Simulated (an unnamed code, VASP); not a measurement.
## Two plane-wave programs on MgZn3O4

```
Mg Zn O
1.0
     3.25146    0.00000    0.00000
     0.00000    3.25146    0.00000
     0.00000    0.00000    9.19651
Mg Zn O
1 3 4
Direct
  0.00000 0.00000 0.00000
  0.50000 0.50000 0.25000
  0.00000 0.00000 0.50000
  0.50000 0.50000 0.75000
  0.00000 0.00000 0.25000
  0.50000 0.50000 0.50000
  0.00000 0.00000 0.75000
  0.50000 0.50000 0.00000
```

Alike in both runs: task single point; functional PBE; k mesh 6 × 6 × 2; occupations gaussian, width 0.1 eV; no spin polarisation.

|  | VASP | unnamed code |
| --- | --- | --- |
| version | VASP 6.6.1 | unnamed code |
| potentials or method | VASP PAW PBE potentials, release 64 (Mg, Zn, O), cutoff 520 eV | scalar-relativistic, plane waves, PAW |
| valence electrons in the cell | 62 | 70 |

The unnamed code gave:

| Item | Value |
| --- | --- |
| gap on the k mesh at the Fermi level (eV) | 0.36 |
| least direct gap on the mesh (eV) | 1.02 |
| pressure (GPa) | -20.3 |
| traceless stress, the component that is largest in VASP (GPa) | -0.11 |
| rms of the force components (eV/Å) | 0.050 |

Q: What did VASP give for the same quantities?

A: gap on the k mesh at the Fermi level (eV): 0.34; least direct gap on the mesh (eV): 1.00; pressure (GPa): -20.2; traceless stress, the component that is largest in VASP (GPa): -0.10; rms of the force components (eV/Å): 0.054.

Atom by atom the forces differ by 0.008 eV/Å (rms over components). The functional is the same, so the differences come from potentials, cutoffs and numerics. VASP's potentials hold 62 valence electrons a cell and the unnamed code's 70, so a difference there can come from the potentials and not from the codes.

Cost of the runs:

|  | VASP | unnamed code |
| --- | --- | --- |
| wall time | not given | 2.6 s |
| run on | 1 core | 1 thread |
| processor | Intel Xeon 6975P-C (Granite Rapids) | Intel Xeon 6975P-C (Granite Rapids) |
| launch command | `mpirun -np 1 vasp_std > vasp.out` | `dft run input.yaml --threads 1 --pin off --max-ram 2560MiB --backend cpu --events-out ev --progress --plain --runs-dir out` |

Each time is that of a single run on a shared host, so it is rough. A time includes anything else that the run computed. The unnamed code was a development build.
